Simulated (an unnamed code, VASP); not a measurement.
**Si2BiTe2: VASP beside the unnamed code**

Contents of INCAR:

```
SYSTEM = Si2BiTe2
PREC = Accurate ; ENCUT = 600
EDIFF = 1E-7 ; ISMEAR = 0
SIGMA = 0.1 ; LREAL = .False.
LASPH = .True. ; NELM = 60
ALGO = Normal ; ISIF = 3
LWAVE = .False. ; LCHARG = .False.
GGA = PE ; IBRION = 2
NSW = 100 ; EDIFFG = -0.01
```

The input KPOINTS:

```
regular mesh
0
Gamma
  12 12 8
  0 0 0
```

POSCAR

```
Si2BiTe2
1.0
    5.2668820625      0.0000000000      0.0000000000
   -2.6334410312      4.5612536648      0.0000000000
    0.0000000000      0.0000000000      5.6565808121
Si Bi Te
2 1 2
Direct
    0.3333333333      0.6666666667      0.0000000000
    0.6666666667      0.3333333333      0.0000000000
    0.0000000000      0.0000000000      0.0000000000
    0.3333333333      0.6666666667      0.5000000000
    0.6666666667      0.3333333333      0.5000000000
```

Input for the unnamed code:

```yaml
crystal:
  lattice:
    - [5.2668820625, 0.0, 0.0]
    - [-2.6334410312, 4.5612536648, 0.0]
    - [0.0, 0.0, 5.6565808121]
  atoms:
    - { symbol: Si, position: [0.3333333333, 0.6666666667, 0.0] }
    - { symbol: Si, position: [0.6666666667, 0.3333333333, 0.0] }
    - { symbol: Bi, position: [0.0, 0.0, 0.0] }
    - { symbol: Te, position: [0.3333333333, 0.6666666667, 0.5] }
    - { symbol: Te, position: [0.6666666667, 0.3333333333, 0.5] }
basis:
  ecutwfc: 420
kpoints:
  mp_grid: { grid: [12, 12, 8] }
hamiltonian:
  xc: pbe
scf:
  occupations: { method: gaussian, width: 0.1 }
output:
  forces: true
  stress: true
  eigenvalues: true
relax:
  adjacent_minimum: "off"
  f_tol: 0.01
  max_steps: 80
  cell: { stress_tol: 0.05 }
```

Alike in both runs: task relaxation of cell and atoms; functional PBE; k mesh 12 × 12 × 8; occupations gaussian, width 0.1 eV; no spin polarisation.

```csv
,VASP,unnamed code
version,VASP 6.6.1,unnamed code
potentials or method,"VASP PAW PBE potentials, release 64 (Si, Bi_d, Te)","scalar-relativistic, plane waves, PAW"
plane-wave cutoff (eV),600,420
valence electrons in the cell,35,55
```

The unnamed code gave:

* gap on the k mesh at the Fermi level, each at its own relaxed structure (eV): none
* relaxed volume (Å³/atom): 27.23
* relaxed length of the cell vector where the two differ most in proportion (Å): 5.636

Task: What did VASP give for the same quantities?

Result: gap on the k mesh at the Fermi level, each at its own relaxed structure (eV): none; relaxed volume (Å³/atom): 27.23; relaxed length of the cell vector where the two differ most in proportion (Å): 5.637.

A gap of «none» marks a metal or a gap that the smearing closes. VASP's potentials hold 35 valence electrons a cell and the unnamed code's 55, so a difference there can come from the potentials and not from the codes.

Spin-orbit coupling is off throughout.

Time and hardware:

|  | VASP | unnamed code |
| --- | --- | --- |
| wall time | not given | 85 s |
| run on | 1 core | 1 thread |
| processor | Intel Xeon 6975P-C (Granite Rapids) | Arm Neoverse V2 |
| launch command | `mpirun -np 1 vasp_std > vasp.out` | `dft run input.yaml --threads 1 --pin off --max-ram 2560MiB --backend cpu --events-out ev --progress --plain --runs-dir out` |

Each run was timed once on a host shared with other jobs, which can slow it. The unnamed code's time covers its whole relaxation, of 4 steps. The unnamed code was a development build. These times show the scale of the cost.
